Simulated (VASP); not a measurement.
Wanted: the native input for a VASP 6.6.1 run.

- Task: relaxation of volume and atoms at fixed shape
- Functional: LDA
- Potentials or basis: VASP PAW LDA potentials, release 64 (Ca_sv, Mg)
- Cutoff: 600 eV
- k mesh: 5 × 5 × 5
- Occupations: fermi-dirac, width 0.05 eV
- Spin: no spin polarisation
- Dipole correction: no
- Further INCAR settings: ALGO = Normal; EDIFF = 1e-07; IBRION = 2; EDIFFG = -0.02; NSW = 80; ISIF = 8

The structure of CaMg2 lies in POSCAR:

```
CaMg2
1.0
    6.0045540000      0.0000000000      0.0000000000
   -3.0022770000      5.2000960000      0.0000000000
    0.0000000000      0.0000000000      5.5348020000
Ca Mg
2 4
Direct
    0.3333333333      0.6666666667      0.5000000000
    0.6666666667      0.3333333333      0.5000000000
    0.6915410000      0.0000000000      0.0000000000
    0.0000000000      0.6915410000      0.0000000000
    0.3084590000      0.3084590000      0.0000000000
    0.0000000000      0.0000000000      0.5000000000
```

The input as run:

INCAR

```
PREC     = Accurate       # precision mode
ENCUT    = 600            # plane-wave cutoff, eV
EDIFF    = 1E-7           # SCF threshold, eV
ISMEAR   = -1             # smearing method
SIGMA    = 0.05           # smearing width, eV
LREAL    = F              # projectors in reciprocal space
LASPH    = T              # aspherical terms in the spheres
NELM     = 120            # most SCF steps
ALGO     = Normal         # electronic algorithm
ISIF     = 8              # what is computed and relaxed
LWAVE    = F              # write WAVECAR
LCHARG   = F              # write CHGCAR
GGA      = CA             # functional
IBRION   = 2              # ionic algorithm
NSW      = 80             # ionic steps
EDIFFG   = -0.02          # ionic threshold
GGA_COMPAT= F            
NELMIN   = 4
```

KPOINTS

```
regular mesh
0
Gamma
  5 5 5
```

Potentials or basis: VASP PAW LDA potentials, release 64 (Ca_sv, Mg).

Run with:

```console
$ cat potpaw_LDA.64/Ca_sv/POTCAR potpaw_LDA.64/Mg/POTCAR > POTCAR
$ mpirun -np 1 vasp_std > vasp.out
```

Results of the run:

```yaml
Relaxed_volume: 26.38 Å³/atom
Relaxed_cell: a = 5.831 Å, b = 5.831 Å, c = 5.375 Å, α = 90.00°, β = 90.00°, γ = 120.00°
Space_group_after_relaxing_to_0.1_Å: P-62m (No. 189)
Energy_gained_by_relaxing: 18.3 meV/atom
Ionic_steps: 6
Pressure_after_relaxing: 0.0 GPa
Largest_force_after_relaxing: 0.019 eV/Å
Band_gap_on_the_k_mesh: zero (bands 14 and 15 overlap by 0.35 eV)
```

It took 2.5 min on 1 thread of Intel Xeon 8481C (shared host), peak memory 0.29 GiB.
